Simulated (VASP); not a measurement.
Here is a VASP 6.6.1 calculation.

POSCAR

```
Si7Ge
1.0
    5.4679684317      0.0000000000      0.0000000000
    0.0000000000      5.4679684317      0.0000000000
    0.0000000000      0.0000000000      5.4679684317
Si Ge
7 1
Direct
    0.2524307582      0.2524307582      0.1975657743
    0.0000000000      0.5000000000      0.4451350161
    0.5000000000      0.5000000000     -0.0548649839
    0.5000000000      0.0000000000      0.4451350161
    0.7475692418      0.2524307582      0.6927042579
    0.7475692418      0.7475692418      0.1975657743
    0.2524307582      0.7475692418      0.6927042579
    0.0000000000      0.0000000000      0.0000000000
```

The input INCAR.step1:

```
PREC = Accurate ; ENCUT = 520
ISMEAR = 0 ; SIGMA = 0.05
LREAL = False ; LASPH = True
NELM = 80 ; NBANDS = 31
GGA = PE ; ALGO = Normal
EDIFF = 1E-4 ; LWAVE = True
LCHARG = False
```

Contents of INCAR.step2:

```
PREC = Accurate ; ENCUT = 520
EDIFF = 1E-6 ; ISMEAR = 0
SIGMA = 0.05 ; LREAL = False
LASPH = True ; NELM = 80
ALGO = Normal ; ISIF = 2
LWAVE = False ; LCHARG = False
METAGGA = R2SCAN ; LMIXTAU = True
NBANDS = 31 ; ISTART = 1
```

KPOINTS

```
regular mesh
0
Gamma
  6 6 6
```

Potentials or basis: VASP PAW PBE potentials, release 64 (Si, Ge_d).

Run with:

```console
$ cat potpaw_PBE.64/Si/POTCAR potpaw_PBE.64/Ge_d/POTCAR > POTCAR
$ cp INCAR.step1 INCAR
$ mpirun -np 1 vasp_std > vasp.out
$ cp INCAR.step2 INCAR
$ mpirun -np 1 vasp_std > vasp.out
```

(1) Estimate the band gap on the k mesh.

(2) Estimate the pressure.

(3) What does it give for the largest force?

## Answers

(1) 0.33 eV.

(2) 0.7 GPa.

(3) 3.737 eV/Å.

Caveat: the cell differs from its parent crystal (all Si atoms moved -0.300 Å, as atom 1 along Cartesian [0 0 1]); the PAW data sets were made with another functional, which shifts forces and pressure a little.

Time and hardware: the r2SCAN single point behind this (8 atoms in its input) took 17 min (wall time) on one MPI rank of Intel Xeon 8259CL. The host was shared with other jobs.
